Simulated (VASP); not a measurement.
A run of VASP 6.6.1 is set up as follows.

INCAR

```
ALGO     = Normal         # electronic algorithm
EDIFF    = 1E-6           # SCF threshold, eV
ENCUT    = 520            # plane-wave cutoff, eV
GGA      = PE             # functional
ISIF     = 2              # what is computed and relaxed
ISMEAR   = 0              # smearing method
LASPH    = T              # aspherical terms in the spheres
LCHARG   = F              # write CHGCAR
LREAL    = F              # projectors in reciprocal space
LWAVE    = F              # write WAVECAR
NBANDS   = 29             # bands
NELM     = 80             # most SCF steps
PREC     = Accurate       # precision mode
SIGMA    = 0.1            # smearing width, eV
```

The input KPOINTS:

```
k-points
0
Gamma
  4 4 4
```

File POSCAR:

```
KZnF3
1.0
    4.1261013945      0.0000000000      0.0000000000
    0.0000000000      4.1261013945      0.0000000000
    0.0000000000      0.0000000000      4.1261013945
K Zn F
1 1 3
Direct
    0.0000000000      0.0000000000      0.0000000000
    0.5000000000      0.5000000000      0.5000000000
    0.0000000000      0.5000000000      0.5000000000
    0.5000000000      0.0000000000      0.5000000000
    0.5000000000      0.5000000000      0.0000000000
```

Potentials or basis: VASP PAW PBE potentials, release 64 (K_sv, Zn, F).

Run with:

```console
$ cat potpaw_PBE.64/K_sv/POTCAR potpaw_PBE.64/Zn/POTCAR potpaw_PBE.64/F/POTCAR > POTCAR
$ mpirun -np 1 vasp_std > vasp.out
```

**Question.** What does it give for the pressure?

**Answer.** 0.3 GPa.

**Question.** What does it give for the band gap on the k mesh?

**Answer.** 3.65 eV (least direct gap 5.20 eV).

A k mesh can miss the band edges.

Run time: the PBE single point behind this (5 atoms in its input) took 18 s of wall time on one MPI rank of Intel Xeon 8481C. The host was shared with other jobs, which can slow a run.
